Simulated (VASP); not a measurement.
Input of a VASP 6.6.1 run:

File INCAR:

```
ALGO = Normal
EDIFF = 1E-6
ENCUT = 520
GGA = PE
ISIF = 2
ISMEAR = 1
LASPH = T
LCHARG = F
LREAL = Auto
LWAVE = F
NBANDS = 94
NELM = 80
PREC = Accurate
SIGMA = 0.1
```

File KPOINTS:

```
k-points
0
Gamma
  6 6 4
```

POSCAR

```
Hf
1.0
    6.4112933573      0.0000000000      0.0000000000
   -3.2056466787      5.5523429186      0.0000000000
    0.0000000000      0.0000000000     10.1215442020
Hf
16
Direct
    0.1666666666      0.3333333334      0.1250000000
    0.3333333334      0.1666666666      0.3750000000
    0.1666666666      0.3333333334      0.6250000000
    0.3333333334      0.1666666666      0.8750000000
    0.1666666666      0.8333333333      0.1250000000
    0.3333333334      0.6666666666      0.3750000000
    0.1666666666      0.8333333333      0.6250000000
    0.3333333334      0.6666666666      0.8750000000
    0.6666666666      0.3333333334      0.1250000000
    0.8333333333      0.1666666666      0.3750000000
    0.6666666666      0.3333333334      0.6250000000
    0.8333333333      0.1666666666      0.8750000000
    0.6666666666      0.8333333333      0.1250000000
    0.8333333333      0.6666666666      0.3750000000
    0.6666666666      0.8333333333      0.6250000000
    0.8333333333      0.6666666666      0.8750000000
```

Potentials or basis: VASP PAW PBE potentials, release 64 (Hf_pv).

Command:

```console
$ cat potpaw_PBE.64/Hf_pv/POTCAR > POTCAR
$ mpirun -np 1 vasp_std > vasp.out
```

Task: Predict the band gap on the k mesh.

Result: Zero (bands 80 and 81 overlap by 1.22 eV).

Task: Predict the pressure.

Result: -0.4 GPa.

Stress tensor (GPa, compression positive):
```
-0.44  0.00  0.00
 0.00 -0.44  0.00
 0.00  0.00 -0.18
```

Caveat: spin-orbit coupling is left out, which moves the levels of the heavy elements.

The PBE single point behind this (16 atoms in its input) took 24 min of wall time on one MPI rank of Intel Xeon (Emerald Rapids). The host was shared with other jobs.
